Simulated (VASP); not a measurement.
# RbCl4 in VASP: notebook

The runs below take RbCl4 through single point, with PBE.

Everything below comes from runs of VASP 6.6.1. Logs are shortened: lines on timing, memory, paths and dates and some standing lists are left out, and cuts for length are marked.

**1. The cell of the first run**

The cell holds a sheet with vacuum, 5 atoms: a = 4.787 Å, b = 4.787 Å, c = 31.706 Å, α = 90.00°, β = 90.00°, γ = 120.00°.

The cell was built from a structure type or drawn by symmetry, and may not be a known phase.

**2. Single point, PBE**

Input file INCAR:

```
SYSTEM = RbCl4
ALGO     = Normal         ! electronic algorithm
DIPOL    = 0.5 0.5 0.284
EDIFF    = 1E-6           ! SCF threshold, eV
ENCUT    = 520            ! plane-wave cutoff, eV
GGA      = PE             ! functional
IDIPOL   = 3            
ISIF     = 2              ! what is computed and relaxed
ISMEAR   = 0              ! smearing method
LASPH    = .True.         ! aspherical terms in the spheres
LCHARG   = .True.         ! write CHGCAR
LDIPOL   = .True.       
LELF     = .True.         ! ELF
LREAL    = .False.        ! projectors in reciprocal space
LVACPOTAV= .True.       
LVHAR    = .True.       
LWAVE    = .False.        ! write WAVECAR
NBANDS   = 26             ! bands
NELM     = 100            ! most SCF steps
PREC     = Accurate       ! precision mode
SIGMA    = 0.1            ! smearing width, eV
```

Input file KPOINTS:

```
k-points
0
Gamma
  12 12 1
  0 0 0
```

Input file POSCAR:

```
RbCl4
1.0
    4.7869016063      0.0000000036      0.0000000000
   -2.3934508063      4.1455783947      0.0000000000
    0.0000000000      0.0000000000     31.7063228800
Rb Cl
1 4
Direct
    0.0000000000      0.0000000000      0.2838550542
    0.3333333333      0.6666666667      0.2157117666
    0.6666666667      0.3333333333      0.2157117666
    0.3333333333      0.6666666667      0.3519983418
    0.6666666667      0.3333333333      0.3519983418
```

Potentials or basis: VASP PAW PBE potentials, release 64 (Rb_sv, Cl).

Command:

```sh
$ cat potpaw_PBE.64/Rb_sv/POTCAR potpaw_PBE.64/Cl/POTCAR > POTCAR
$ mpirun -np 1 vasp_std > vasp.out
```

OUTCAR:

```text
SYSTEM = RbCl4
   EDIFF = 1E-6
   ENCUT = 520
   GGA = PE
   ISIF = 2
   ISMEAR = 0
   LASPH = .True.
   LREAL = .False.
   NELM = 100
   PREC = Accurate

 ion  position               nearest neighbor table
   1  0.000  0.000  0.284-   4 3.51   5 3.51   2 3.51   3 3.51   5 3.51   4 3.51   2 3.51   3 3.51
                             4 3.51   5 3.51   3 3.51   2 3.51
   2  0.333  0.667  0.216-   1 3.51   1 3.51   1 3.51
   3  0.667  0.333  0.216-   1 3.51   1 3.51   1 3.51
   4  0.333  0.667  0.352-   1 3.51   1 3.51   1 3.51
   5  0.667  0.333  0.352-   1 3.51   1 3.51   1 3.51

  LATTYP: Found a hexagonal cell.
 ALAT       =     4.7869016063
 C/A-ratio  =     6.6235585119

  Lattice vectors:

 A1 = (   4.7869016063,   0.0000000036,   0.0000000000)
 A2 = (  -2.3934508063,   4.1455783947,   0.0000000000)
 A3 = (   0.0000000000,   0.0000000000,  31.7063228800)

Analysis of symmetry for initial positions (statically):
=====================================================================
 Subroutine PRICEL returns:
 Original cell was already a primitive cell.

 Routine SETGRP: Setting up the symmetry group for a
 hexagonal supercell.

 Subroutine GETGRP returns: Found 24 space group operations
 (whereof 12 operations were pure point group operations)
 out of a pool of 24 trial point group operations.

The static configuration has the point symmetry C_6v.
 The point group associated with its full space group is D_6h.

Analysis of symmetry for dynamics (positions and initial velocities):
=====================================================================
 Subroutine PRICEL returns:
 Original cell was already a primitive cell.

 Routine SETGRP: Setting up the symmetry group for a
 hexagonal supercell.

 Subroutine GETGRP returns: Found 24 space group operations
 (whereof 12 operations were pure point group operations)
 out of a pool of 24 trial point group operations.

The dynamic configuration has the point symmetry C_6v.
 The point group associated with its full space group is D_6h.

 Subroutine INISYM returns: Found 24 space group operations
 (whereof 12 operations are pure point group operations),
 and found     1 'primitive' translations

----------------------------------------------------------------------------------------

                                     Primitive cell

  volume of cell :     629.1954

  direct lattice vectors                    reciprocal lattice vectors
     4.786901606  0.000000004  0.000000000     0.208903396  0.120610432  0.000000000
    -2.393450806  4.145578395  0.000000000    -0.000000000  0.241220863  0.000000000
     0.000000000  0.000000000 31.706322880     0.000000000  0.000000000  0.031539450

  length of vectors
     4.786901606  4.786901606 31.706322880     0.241220863  0.241220863  0.031539450

  position of ions in fractional coordinates (direct lattice)
     0.000000000  0.000000000  0.283855054
     0.333333333  0.666666667  0.215711767
     0.666666667  0.333333333  0.215711767
     0.333333333  0.666666667  0.351998342
     0.666666667  0.333333333  0.351998342

  ion indices of the primitive-cell ions
   primitive index   ion index
                 1           1
                 2           2
                 3           3
                 4           4
                 5           5

----------------------------------------------------------------------------------------

 KPOINTS: k-points

Automatic generation of k-mesh.
 Grid dimensions read from file:
 generate k-points for:   12   12    1

 Generating k-lattice:

  Cartesian coordinates                     Fractional coordinates (reciprocal lattice)
     0.017408616  0.010050869  0.000000000     0.083333333  0.000000000  0.000000000
    -0.000000000  0.020101739  0.000000000     0.000000000  0.083333333  0.000000000
     0.000000000  0.000000000  0.031539450     0.000000000  0.000000000  1.000000000

  Length of vectors
     0.020101739  0.020101739  0.031539450

  Shift w.r.t. Gamma in fractional coordinates (k-lattice)
     0.000000000  0.000000000  0.000000000

 Subroutine IBZKPT returns following result:
 ===========================================

 Found     19 irreducible k-points:

 Following reciprocal coordinates:
            Coordinates               Weight
  0.000000  0.000000  0.000000      1.000000
  0.083333  0.000000  0.000000      6.000000
  0.166667  0.000000  0.000000      6.000000
  0.250000  0.000000  0.000000      6.000000
  0.333333  0.000000  0.000000      6.000000
  0.416667 -0.000000  0.000000      6.000000
[... 11 lines left out ...]
  0.333333  0.250000  0.000000     12.000000
  0.333333  0.333333  0.000000      2.000000
   k-points           NKPTS =     19   k-points in BZ     NKDIM =     19   number of bands    NBANDS=     26
   number of dos      NEDOS =    301   number of ions     NIONS =      5
   total plane-waves  NPLWV = 311040
   dimension x,y,z NGX =    36 NGY =   36 NGZ =  240
   dimension x,y,z NGXF=    72 NGYF=   72 NGZF=  480
   ions per type =               1   4
   NGX,Y,Z   is equivalent  to a cutoff of  12.50, 12.50, 12.58 a.u.
   NGXF,Y,Z  is equivalent  to a cutoff of  25.01, 25.01, 25.17 a.u.
 SYSTEM =  RbCl4
   PREC   = accura    normal or accurate (medium, high low for compatibility)
   ISTART =      0    job   : 0-new  1-cont  2-samecut
   ICHARG =      2    charge: 1-file 2-atom 10-const
   ISPIN  =      1    spin polarized calculation?
   LNONCOLLINEAR =      F non collinear calculations
   LSORBIT =      F    spin-orbit coupling
   LASPH  =      T    aspherical Exc in radial PAW
   ENCUT  =  520.0 eV  38.22 Ry    6.18 a.u.   8.90  8.90 58.95*2*pi/ulx,y,z
   NELM   =    100;   NELMIN=  2; NELMDL= -5     # of ELM steps
   EDIFF  = 0.1E-05   stopping-criterion for ELM
   LREAL  =      F    real-space projection
   EDIFFG = 0.1E-04   stopping-criterion for IOM
   NSW    =      0    number of steps for IOM
   IBRION =     -1    ionic relax: 0-MD 1-quasi-New 2-CG
   NFREE  =      0    steps in history (QN), initial steepest desc. (CG)
   ISIF   =      2    stress and relaxation
   ISYM   =      2    0-nonsym 1-usesym 2-fastsym
   POTIM  = 0.5000    time-step for ionic-motion
   TEBEG  =    0.0;   TEEND  =   0.0 temperature during run
   PSTRESS=    0.0 pullay stress
   NELECT =      37.0000    total number of electrons
   NUPDOWN=      -1.0000    fix difference up-down
   EMIN   =  10.00;   EMAX   =-10.00  energy-range for DOS
   EFERMI =   0.00;   METHOD = LEGACY
   ISMEAR =     0;   SIGMA  =   0.10  broadening in eV -4-tet -1-fermi 0-gaus
   EFERMI_NEDOS =   21; number of points for ismear=-14 and -15
   IALGO  =     38    algorithm
   IMIX   =      4    mixing-type and parameters
     AMIX     =   0.40;   BMIX     =  1.00
     AMIX_MAG =   1.60;   BMIX_MAG =  1.00
  volume/ion in A,a.u.               =     125.84       849.20
  Fermi-wavevector in a.u.,A,eV,Ry     =   0.636620  1.203037  5.514236  0.405285
  Thomas-Fermi vector in A             =   1.701351
   LORBIT       =      0    0 simple, 1 ext, 2 COOP (PROOUT), +10 PAW based schemes
   GGA     = PE    functional components
   LHFCALC =     F    Hartree Fock is set to
   AEXX    =    0.0000 exact exchange contribution
   IVDW    =     0    specifies the selected vdW correction
   LEPSILON=     F    determine dielectric tensor
   LRPA    =     F    only Hartree local field effects (RPA)
 non-spin polarized calculation
 Gauss-broadening in eV      SIGMA  =   0.10
  energy-cutoff  :      520.00
  volume of cell :      629.20
 maximum number of plane-waves:     17007
 NGX is ok and might be reduce to    36
   NGX = 17   NGY = 17   NGZ =117

 dipolmoment           0.000000      0.000000     -0.000001 electrons x Angstroem

 number of electron      36.9999993 magnetization

 dipolmoment           0.000000      0.000000      0.000000 electrons x Angstroem

 Free energy of the ion-electron system (eV)
  ---------------------------------------------------
  ext. energy  EPLUGINS =         0.00000000
  ---------------------------------------------------
  free energy    TOTEN  =       -10.32689891 eV

  energy without entropy =      -10.31698772  energy(sigma->0) =      -10.32194331

 E-fermi :  -5.5131     XC(G=0):  -2.1380

 val. band max:       -5.5586786671   @ k =   0.2500   0.0000   0.0000
 cond. band min:      -5.4007660569   @ k =   0.2500   0.0833   0.0000
 fundamental gap:      0.1579126102
 Fermi energy:        -5.5130902224

 k-point     1 :       0.0000    0.0000    0.0000
  band No.  band energies     occupation
      1     -30.6651      2.00000
      2     -20.3470      2.00000
      3     -20.3418      2.00000
      4     -18.3218      2.00000
      5     -18.3063      2.00000
      6     -14.7372      2.00000
[... 18 lines left out ...]
     25       1.8761      0.00000
     26       1.9699      0.00000

 k-point     2 :       0.0833    0.0000    0.0000
  band No.  band energies     occupation
      1     -30.6646      2.00000
      2     -20.3215      2.00000
      3     -20.3185      2.00000
      4     -18.3618      2.00000
      5     -18.3459      2.00000
      6     -14.7443      2.00000
[... 18 lines left out ...]
     25       1.9383      0.00000
     26       1.9954      0.00000

 k-point     3 :       0.1667    0.0000    0.0000
  band No.  band energies     occupation
      1     -30.6634      2.00000
      2     -20.2498      2.00000
      3     -20.2467      2.00000
      4     -18.4757      2.00000
      5     -18.4586      2.00000
      6     -14.7624      2.00000
[... 427 lines left out ...]
 k-point    18 :       0.3333    0.2500    0.0000
  band No.  band energies     occupation
      1     -30.6575      2.00000
      2     -19.6387      2.00000
      3     -19.6027      2.00000
      4     -19.2931      2.00000
      5     -19.2634      2.00000
      6     -14.8058      2.00000
[... 18 lines left out ...]
     25       2.2987      0.00000
     26       3.1908      0.00000

 k-point    19 :       0.3333    0.3333    0.0000
  band No.  band energies     occupation
      1     -30.6573      2.00000
      2     -19.4702      2.00000
      3     -19.4702      2.00000
      4     -19.4358      2.00000
      5     -19.4358      2.00000
      6     -14.7971      2.00000
[... 18 lines left out ...]
     25       2.2465      0.00000
     26       3.5665      0.00000

------------------------ aborting loop because EDIFF is reached ----------------------------------------

 vacuum level on the upper side and lower side of the slab       (xc-potential included)        -0.113        -0.110

  FORCE on cell =-STRESS in cart. coord.  units (eV):
  Direction    XX          YY          ZZ          XY          YZ          ZX
  --------------------------------------------------------------------------------------
  -------------------------------------------------------------------------------------
  Total       -0.0145053     -0.0145053     -0.0388639      0.0000000     -0.0000000      0.0000000
  in kB       -0.0369362     -0.0369362     -0.0989626      0.0000000     -0.0000000      0.0000000
  external PRESSURE =      -0.0576117 kB  Pullay stress =       0.0000000 kB

 VOLUME and BASIS-vectors are now :
 -----------------------------------------------------------------------------
  energy-cutoff  :      520.00
  volume of cell :      629.20
      direct lattice vectors                 reciprocal lattice vectors
     4.786901606  0.000000004  0.000000000     0.208903396  0.120610432  0.000000000
    -2.393450806  4.145578395  0.000000000    -0.000000000  0.241220863  0.000000000
     0.000000000  0.000000000 31.706322880     0.000000000  0.000000000  0.031539450

 POSITION                                       TOTAL-FORCE (eV/Angst)
 -----------------------------------------------------------------------------------
      0.00000      0.00000      9.00000         0.000000     -0.000000     -0.000000
     -0.00000      2.76372      6.83943        -0.000000      0.000000     -0.000821
      2.39345      1.38186      6.83943         0.000000     -0.000000     -0.000821
     -0.00000      2.76372     11.16057        -0.000000      0.000000      0.000821
      2.39345      1.38186     11.16057         0.000000      0.000000      0.000821
 -----------------------------------------------------------------------------------
    total drift:                               -0.000000     -0.000000     -0.000013

  FREE ENERGIE OF THE ION-ELECTRON SYSTEM (eV)
  ---------------------------------------------------
  free  energy   TOTEN  =       -10.3268989084 eV

  energy  without entropy=      -10.3169877163  energy(sigma->0) =      -10.32194331

 vacuum level on the upper side and lower side of the slab         1.667         1.667
```

Wall time 3.9 min (1 thread of Intel Xeon 6975P-C (Granite Rapids), shared host); peak memory 0.76 GiB.

Results:

```yaml
Free_energy: -10.3269 eV
Band_gap_on_the_k_mesh: zero (an odd number of electrons rules out a gap without spin polarisation)
Work_function_of_the_upper_face: 7.18 eV
Work_function_of_the_lower_face: 7.18 eV
```

Levels at points of the mesh, in eV from the Fermi level:
| k point | band 15 | band 16 | band 17 | band 18 | band 19 | band 20 | band 21 | band 22 |
| --- | --- | --- | --- | --- | --- | --- | --- | --- |
| (0.00, 0.00, 0.00) | -0.86 | -0.67 | -0.55 | -0.55 | -0.45 | -0.45 | 5.27 | 6.60 |
| (0.50, 0.00, 0.00) | -1.64 | -1.31 | -0.65 | -0.64 | 0.35 | 0.38 | 6.77 | 7.28 |

Caveat: an odd number of electrons without spin polarisation forces a metal; a magnetic or distorted state may lie lower.

**3. Single point, PBE**

Input file INCAR:

```
ALGO = Normal
DIPOL = 0.5 0.5 0.284
EDIFF = 1E-6
ENCUT = 520
GGA = PE
IDIPOL = 3
ISIF = 2
ISMEAR = 0
LASPH = True
LCHARG = False
LDIPOL = True
LREAL = False
LWAVE = False
NBANDS = 26
NELM = 60
PREC = Accurate
SIGMA = 0.1
```

Input file KPOINTS:

```
k-points
0
Gamma
  12 12 1
```

POSCAR is that of step 2.

Potentials or basis: VASP PAW PBE potentials, release 64 (Rb_sv, Cl).

Command:

```sh
$ cat potpaw_PBE.64/Rb_sv/POTCAR potpaw_PBE.64/Cl/POTCAR > POTCAR
$ mpirun -np 1 vasp_std > vasp.out
```

OUTCAR:

```text
EDIFF = 1E-6
   ENCUT = 520
   GGA = PE
   ISIF = 2
   ISMEAR = 0
   LASPH = True
   LREAL = False
   NELM = 60
   PREC = Accurate

 ion  position               nearest neighbor table
   1  0.000  0.000  0.284-   4 3.51   5 3.51   2 3.51   3 3.51   5 3.51   4 3.51   2 3.51   3 3.51
                             4 3.51   5 3.51   3 3.51   2 3.51
   2  0.333  0.667  0.216-   1 3.51   1 3.51   1 3.51
   3  0.667  0.333  0.216-   1 3.51   1 3.51   1 3.51
   4  0.333  0.667  0.352-   1 3.51   1 3.51   1 3.51
   5  0.667  0.333  0.352-   1 3.51   1 3.51   1 3.51

  LATTYP: Found a hexagonal cell.
 ALAT       =     4.7869016063
 C/A-ratio  =     6.6235585119
[... 754 lines left out ...]
  Total       -0.0145053     -0.0145053     -0.0388639      0.0000000     -0.0000000      0.0000000
  in kB       -0.0369362     -0.0369362     -0.0989626      0.0000000     -0.0000000      0.0000000
  external PRESSURE =      -0.0576117 kB  Pullay stress =       0.0000000 kB

 VOLUME and BASIS-vectors are now :
 -----------------------------------------------------------------------------
  energy-cutoff  :      520.00
  volume of cell :      629.20
      direct lattice vectors                 reciprocal lattice vectors
     4.786901606  0.000000004  0.000000000     0.208903396  0.120610432  0.000000000
    -2.393450806  4.145578395  0.000000000    -0.000000000  0.241220863  0.000000000
     0.000000000  0.000000000 31.706322880     0.000000000  0.000000000  0.031539450

 POSITION                                       TOTAL-FORCE (eV/Angst)
 -----------------------------------------------------------------------------------
      0.00000      0.00000      9.00000         0.000000     -0.000000     -0.000000
     -0.00000      2.76372      6.83943        -0.000000      0.000000     -0.000821
      2.39345      1.38186      6.83943         0.000000     -0.000000     -0.000821
     -0.00000      2.76372     11.16057        -0.000000      0.000000      0.000821
      2.39345      1.38186     11.16057         0.000000      0.000000      0.000821
 -----------------------------------------------------------------------------------
    total drift:                               -0.000000     -0.000000     -0.000013

  FREE ENERGIE OF THE ION-ELECTRON SYSTEM (eV)
  ---------------------------------------------------
  free  energy   TOTEN  =       -10.3268989084 eV

  energy  without entropy=      -10.3169877163  energy(sigma->0) =      -10.32194331

 vacuum level on the upper side and lower side of the slab         1.661         1.661
```

OSZICAR:

```text
N       E                     dE             d eps       ncg     rms          rms(c)
DAV:   1     0.344861678481E+03    0.34486E+03   -0.11919E+04  1084   0.978E+02
DAV:   2     0.561865600291E+02   -0.28868E+03   -0.28161E+03  1610   0.198E+02
DAV:   3    -0.786053628307E+01   -0.64047E+02   -0.63666E+02  1234   0.100E+02
[... 13 lines left out ...]
DAV:  17    -0.103268923650E+02   -0.22507E-05   -0.74663E-08  1014   0.892E-04    0.440E-04
DAV:  18    -0.103268949656E+02   -0.26006E-05   -0.26551E-08   900   0.807E-04    0.506E-04
DAV:  19    -0.103268970905E+02   -0.21248E-05   -0.33398E-08   862   0.592E-04    0.122E-04
DAV:  20    -0.103268984374E+02   -0.13470E-05   -0.22832E-08   880   0.536E-04    0.375E-04
DAV:  21    -0.103268989084E+02   -0.47100E-06    0.22667E-09   892   0.312E-04
   1 F= -.10326899E+02 E0= -.10321943E+02  d E =-.991119E-02
```

stdout:

```text
POSCAR found type information on POSCAR RbCl
 POSCAR found :  2 types and       5 ions
 scaLAPACK will be used
 LDA part: xc-table for (Slater+PW92), standard interpolation
 POSCAR, INCAR and KPOINTS ok, starting setup
 FFT: planning ... GRIDC
 FFT: planning ... GRID_SOFT
 FFT: planning ... GRID
 WAVECAR not read
 entering main loop
```

It took 4.4 min on 1 thread of Intel Xeon 6975P-C (Granite Rapids), shared host; peak memory 0.76 GiB.

What came out:

- Free energy: -10.3269 eV
- Band gap on the k mesh: zero (an odd number of electrons rules out a gap without spin polarisation)

Levels at points of the mesh, in eV from the Fermi level:
```csv
k point,band 14,band 15,band 16,band 17,band 18,band 19,band 20,band 21,band 22,band 23
"(0.00, 0.00, 0.00)",-2.35,-0.86,-0.67,-0.55,-0.55,-0.45,-0.45,5.27,6.60,6.77
"(0.50, 0.00, 0.00)",-1.93,-1.64,-1.31,-0.65,-0.64,0.35,0.38,6.77,7.28,7.79
```

Caveat: an odd number of electrons without spin polarisation forces a metal; a magnetic or distorted state may lie lower.
